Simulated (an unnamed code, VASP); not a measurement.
## Two plane-wave programs on Mo

```
CELL_PARAMETERS angstrom
-1.57100 1.50030 1.57100
1.57100 -1.50030 1.57100
1.57100 1.50030 -1.57100
ATOMIC_POSITIONS crystal
Mo 0.00000 0.00000 0.00000
```

Change from the starting cell: strain -0.0450 x Voigt [0, 1, 0, 0, 0, 0], atoms carried along.

Alike in both runs: task single point; functional PBEsol; k mesh 22 × 22 × 22; occupations gaussian, width 0.15 eV; no spin polarisation.

```csv
,VASP,unnamed code
version,VASP 6.6.1,unnamed code
potentials or method,"VASP PAW PBE potentials, release 64 (Mo_sv)","scalar-relativistic, plane waves, PAW"
plane-wave cutoff (eV),520,420
valence electrons in the cell,14,14
```

VASP gave:

- gap on the k mesh at the Fermi level (eV): none
- pressure (GPa): 11.2
- traceless stress, the component that is largest in VASP (GPa): 10.72

Which values does the unnamed code return?

gap on the k mesh at the Fermi level (eV): none; pressure (GPa): 10.5; traceless stress, the component that is largest in VASP (GPa): 10.71.

VASP's potentials were made for PBE, not for PBEsol. A gap of «none» marks a metal or a gap that the smearing closes.

Cost of the runs:

- unnamed code: 5.3 s of wall time on 1 thread of an Arm Neoverse V2, started by `dft run input.yaml --threads 1 --pin off --max-ram 2560MiB --backend cpu --events-out ev --progress --plain --runs-dir out`.

Each time is that of a single run on a shared host, so it is rough. A run may also have computed things that aren't shown. The unnamed code was a development build. These times show the scale of the cost.
